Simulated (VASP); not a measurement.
# NiO (Fm-3m) in VASP: notebook, part 2 of 2

VASP 6.6.1. Earlier steps stand in the parts before.

**3. Single point, PBE+U, collinear spin, ferromagnetic start**

This run uses another cell than the first one, of 9.42 Å³/atom.

INCAR reads:

```
SYSTEM = NiO
ALGO     = Normal         ! electronic algorithm
EDIFF    = 1E-6           ! SCF threshold, eV
ENCUT    = 600            ! plane-wave cutoff, eV
GGA      = PE             ! functional
GGA_COMPAT= .FALSE.      
ISIF     = 2              ! what is computed and relaxed
ISMEAR   = 0              ! smearing method
ISPIN    = 2              ! spin polarisation
LASPH    = .TRUE.         ! aspherical terms in the spheres
LCHARG   = .FALSE.        ! write CHGCAR
LDAU     = .TRUE.         ! DFT+U
LDAUJ    = 0 0          
LDAUL    = 2 -1           ! shell
LDAUPRINT= 1            
LDAUTYPE = 2            
LDAUU    = 6.2 0          ! U, eV
LMAXMIX  = 4              ! l up to which the mixer works
LORBIT   = 11             ! projections on sites
LREAL    = .FALSE.        ! projectors in reciprocal space
LWAVE    = .FALSE.        ! write WAVECAR
MAGMOM   = 1.91 0.21      ! initial moments
NBANDS   = 19             ! bands
NELM     = 200            ! most SCF steps
PREC     = Accurate       ! precision mode
SIGMA    = 0.02           ! smearing width, eV
```

KPOINTS reads:

```
k-points
0
G
  12 12 12
  0 0 0
```

POSCAR reads:

```
NiO
1.0
    0.0000000000      2.1121832602      2.1121832602
    2.1121832602      0.0000000000      2.1121832602
    2.1121832602      2.1121832602      0.0000000000
Ni O
1 1
Direct
    0.0000000000      0.0000000000      0.0000000000
    0.5000000000      0.5000000000      0.5000000000
```

Potentials or basis: VASP PAW PBE potentials, release 64 (Ni, O).

Command:

```
cat potpaw_PBE.64/Ni/POTCAR potpaw_PBE.64/O/POTCAR > POTCAR
mpirun -np 1 vasp_std > vasp.out
```

OUTCAR:

```text
SYSTEM = NiO
   EDIFF = 1E-6
   ENCUT = 600
   GGA = PE
   ISIF = 2
   ISMEAR = 0
   ISPIN = 2
   LASPH = .TRUE.
   LORBIT = 11
   LREAL = .FALSE.
   NELM = 200
   PREC = Accurate

 ion  position               nearest neighbor table
   1  0.000  0.000  0.000-   2 2.11   2 2.11   2 2.11   2 2.11   2 2.11   2 2.11
   2  0.500  0.500  0.500-   1 2.11   1 2.11   1 2.11   1 2.11   1 2.11   1 2.11

  LATTYP: Found a face centered cubic cell.
 ALAT       =     4.2243665204

  Lattice vectors:

 A1 = (   0.0000000000,   2.1121832602,   2.1121832602)
 A2 = (   2.1121832602,   0.0000000000,   2.1121832602)
 A3 = (   2.1121832602,   2.1121832602,   0.0000000000)
[... 1306 lines left out ...]

 VOLUME and BASIS-vectors are now :
 -----------------------------------------------------------------------------
  energy-cutoff  :      600.00
  volume of cell :       18.85
      direct lattice vectors                 reciprocal lattice vectors
     0.000000000  2.112183260  2.112183260    -0.236721884  0.236721884  0.236721884
     2.112183260  0.000000000  2.112183260     0.236721884 -0.236721884  0.236721884
     2.112183260  2.112183260  0.000000000     0.236721884  0.236721884 -0.236721884

 POSITION                                       TOTAL-FORCE (eV/Angst)
 -----------------------------------------------------------------------------------
      0.00000      0.00000      0.00000         0.000000      0.000000      0.000000
      2.11218      2.11218      2.11218        -0.000000     -0.000000     -0.000000
 -----------------------------------------------------------------------------------
    total drift:                                0.000000     -0.000000     -0.000000

  FREE ENERGIE OF THE ION-ELECTRON SYSTEM (eV)
  ---------------------------------------------------
  free  energy   TOTEN  =       -10.1645764720 eV

  energy  without entropy=      -10.1645764720  energy(sigma->0) =      -10.16457647

 total charge

# of ion       s       p       d       tot
------------------------------------------
    1        0.334   0.400   8.196   8.931
    2        1.544   3.467   0.000   5.011
--------------------------------------------------
tot          1.879   3.867   8.196  13.942

 magnetization (x)

# of ion       s       p       d       tot
------------------------------------------
    1        0.012   0.013   1.801   1.825
    2        0.017   0.150   0.000   0.167
--------------------------------------------------
tot          0.028   0.163   1.801   1.992
```

OSZICAR:

```text
N       E                     dE             d eps       ncg     rms          rms(c)
DAV:   1     0.981139718263E+02    0.98114E+02   -0.80292E+03  5824   0.117E+03
DAV:   2    -0.286852448345E+01   -0.10098E+03   -0.87557E+02  5657   0.256E+02
DAV:   3    -0.959152088653E+01   -0.67230E+01   -0.65466E+01  6256   0.655E+01
DAV:   4    -0.965742300805E+01   -0.65902E-01   -0.65816E-01  6024   0.637E+00
DAV:   5    -0.965811521054E+01   -0.69220E-03   -0.69216E-03  6020   0.646E-01    0.149E+01
DAV:   6    -0.977953011457E+01   -0.12141E+00   -0.13322E+01  6034   0.679E+01    0.187E+01
DAV:   7    -0.981149109747E+01   -0.31961E-01   -0.11939E+00  5977   0.248E+01    0.900E+00
DAV:   8    -0.100429679699E+02   -0.23148E+00   -0.18050E-01  6550   0.449E+00    0.552E+00
DAV:   9    -0.101575693536E+02   -0.11460E+00   -0.62484E-02  6464   0.719E+00    0.505E-01
DAV:  10    -0.101639831073E+02   -0.64138E-02   -0.27040E-02  6880   0.204E+00    0.474E-01
DAV:  11    -0.101640982139E+02   -0.11511E-03   -0.28881E-03  6463   0.951E-01    0.142E-01
DAV:  12    -0.101644926394E+02   -0.39443E-03   -0.26169E-04  5744   0.478E-01    0.525E-02
DAV:  13    -0.101645708270E+02   -0.78188E-04   -0.12135E-04  7213   0.172E-01    0.197E-02
DAV:  14    -0.101645763861E+02   -0.55591E-05   -0.25283E-05  6206   0.461E-02    0.825E-03
DAV:  15    -0.101645764720E+02   -0.85892E-07   -0.71042E-07  4277   0.109E-02
   1 F= -.10164576E+02 E0= -.10164576E+02  d E =-.115841E-48  mag=     2.0000
```

stdout:

```text
POSCAR found type information on POSCAR NiO
 POSCAR found :  2 types and       2 ions
 scaLAPACK will be used
 LDA part: xc-table for (Slater+PW92), standard interpolation
 POSCAR, INCAR and KPOINTS ok, starting setup
 FFT: planning ... GRIDC
 FFT: planning ... GRID_SOFT
 FFT: planning ... GRID
 WAVECAR not read
 entering main loop
```

Run time: 31 s. Hardware: 1 thread of Intel Xeon 8481C, shared host; peak memory 0.18 GiB.

What came out:

* Free energy: -10.1646 eV
* Pressure: -3.7 GPa
* Band gap on the k mesh: 2.54 eV (least direct gap 3.18 eV)
* Net moment: 2.00 μB per cell
* Site moments: Ni +1.82; O +0.17 μB
* Valence electrons inside the program's atomic spheres: Ni 8.93; O 5.01

Eigenvalues of the final occupation matrices:
```tsv
site	spin	trace	eigenvalues
site 1 d	1	5.01	0.98 0.98 0.98 1.03 1.03
site 1 d	2	3.21	0.13 0.13 0.98 0.98 0.98
```

Caveat: the cell stands under tension; a cell with one magnetic atom can't hold antiferromagnetic order, which such compounds often take. A k mesh can miss the band edges.
